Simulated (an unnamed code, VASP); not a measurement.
**Au in VASP and in the unnamed code**

File INCAR:

```
SYSTEM = Au
  ALGO = Normal
  EDIFF = 1E-6
  ENCUT = 500
  GGA = PE
  GGA_COMPAT = .False.
  ISIF = 2
  ISMEAR = 0
  LASPH = .True.
  LCHARG = .False.
  LREAL = .False.
  LWAVE = .False.
  NBANDS = 24
  NELM = 120
  PREC = Accurate
  SIGMA = 0.1
```

Contents of KPOINTS:

```
k-points
0
Gamma
  4 4 4
  0 0 0
```

The input POSCAR:

```
Au
1.0
    4.0615496088      0.0000000000      0.0000000000
    0.0000000000      4.0615496088      0.0000000000
    0.0000000000      0.0000000000      4.0615496088
Au
3
Direct
    0.0000000000      0.5000000000      0.5000000000
    0.5000000000      0.0000000000      0.5000000000
    0.5000000000      0.5000000000      0.0000000000
```

Input for the unnamed code:

```yaml
crystal:
  lattice:
    - [4.0615496088, 0.0, 0.0]
    - [0.0, 4.0615496088, 0.0]
    - [0.0, 0.0, 4.0615496088]
  atoms:
    - { symbol: Au, position: [0.0, 0.5, 0.5] }
    - { symbol: Au, position: [0.5, 0.0, 0.5] }
    - { symbol: Au, position: [0.5, 0.5, 0.0] }
basis:
  ecutwfc: 420
kpoints:
  mp_grid: { grid: [4, 4, 4] }
hamiltonian:
  xc: pbe
scf:
  occupations: { method: gaussian, width: 0.1 }
output:
  forces: true
  stress: true
  eigenvalues: true
```

Alike in both runs: task single point; functional PBE; k mesh 4 × 4 × 4; occupations gaussian, width 0.1 eV; no spin polarisation.

|  | VASP | unnamed code |
| --- | --- | --- |
| version | VASP 6.6.1 | unnamed code |
| potentials or method | VASP PAW PBE potentials, release 64 (Au) | scalar-relativistic, plane waves, PAW |
| plane-wave cutoff (eV) | 500 | 420 |
| valence electrons in the cell | 33 | 57 |

VASP gave:

* gap on the k mesh at the Fermi level (eV): none
* pressure (GPa): -6.2

Problem. What did the unnamed code give for the same quantities?

Solution. gap on the k mesh at the Fermi level (eV): none; pressure (GPa): -6.0.

A gap of «none» marks a metal or a gap that the smearing closes. VASP's potentials hold 33 valence electrons a cell and the unnamed code's 57, so a difference there can come from the potentials and not from the codes.

The k mesh is coarse, so the values compare programs but aren't converged. Neither program's run includes spin-orbit coupling.

Cost of the runs:

- unnamed code: 0.52 s of wall time on 2 threads of an Intel Xeon Platinum 8488C (Sapphire Rapids), started by `dft run input.yaml --threads 2 --pin off --max-ram 5120MiB --backend cpu --events-out ev --progress --plain --runs-dir out`.

Each time is that of a single run on a shared host, so it is rough. A run may also have computed things that aren't shown. The unnamed code was a development build. These times show the scale of the cost.
